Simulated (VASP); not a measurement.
Wanted: the native input for a VASP 6.6.1 run.

* Task: single point
* Functional: LDA
* Potentials or basis: VASP PAW LDA potentials, release 64 (Ag)
* Cutoff: 400 eV
* k mesh: 18 × 18 × 18
* Occupations: gaussian, width 0.1 eV
* Spin: no spin polarisation
* Dipole correction: no
* k mesh for the DOS: 27 × 27 × 27
* Occupations for the DOS: tetrahedron
* Further INCAR settings: ALGO = Normal; EDIFF = 1e-06; NBANDS = 12

Crystal: Ag.

```
Ag
1.0
     0.00000    2.00086    2.00086
     2.00086    0.00000    2.00086
     2.00086    2.00086    0.00000
Ag
1
Cartesian
  0.0000 0.0000 0.0000
```

These files were run (other wordings do the same):

POSCAR

```
Ag
1.0
    0.0000000000      2.0008585652      2.0008585652
    2.0008585652      0.0000000000      2.0008585652
    2.0008585652      2.0008585652      0.0000000000
Ag
1
Direct
    0.0000000000      0.0000000000      0.0000000000
```

INCAR.step1

```
SYSTEM = Ag
PREC = Accurate ; ENCUT = 400
EDIFF = 1E-6 ; ISMEAR = 0
SIGMA = 0.1 ; LREAL = .FALSE.
LASPH = .TRUE. ; NELM = 120
ALGO = Normal ; ISIF = 2
LWAVE = .FALSE. ; LCHARG = .TRUE.
LMAXMIX = 4 ; NBANDS = 12
GGA_COMPAT = .FALSE. ; NEDOS = 2001
LORBIT = 11
```

KPOINTS.step1

```
regular mesh
0
G
  18 18 18
  0 0 0
```

INCAR.step2

```
SYSTEM = Ag
PREC = Accurate ; ENCUT = 400
EDIFF = 1E-6 ; ISMEAR = -5
SIGMA = 0.1 ; LREAL = .FALSE.
LASPH = .TRUE. ; NELM = 120
ALGO = Normal ; ISIF = 2
LWAVE = .FALSE. ; LCHARG = .FALSE.
LMAXMIX = 4 ; LORBIT = 10
NBANDS = 12 ; NEDOS = 2001
ICHARG = 11 ; GGA_COMPAT = .FALSE.
```

KPOINTS.step2

```
regular mesh
0
G
  27 27 27
  0 0 0
```

Potentials or basis: VASP PAW LDA potentials, release 64 (Ag).

Command:

```bash
$ cat potpaw_LDA.64/Ag/POTCAR > POTCAR
$ cp INCAR.step1 INCAR
$ cp KPOINTS.step1 KPOINTS
$ mpirun -np 1 vasp_std > vasp.out
$ cp INCAR.step2 INCAR
$ cp KPOINTS.step2 KPOINTS
$ mpirun -np 1 vasp_std > vasp.out
```

Results of the run:

| Quantity | Value |
| --- | --- |
| Valence electrons inside the program's atomic spheres | Ag 9.94 |

Run time: 46 s on 1 thread of Intel Xeon 8481C (shared host), peak memory 0.18 GiB.
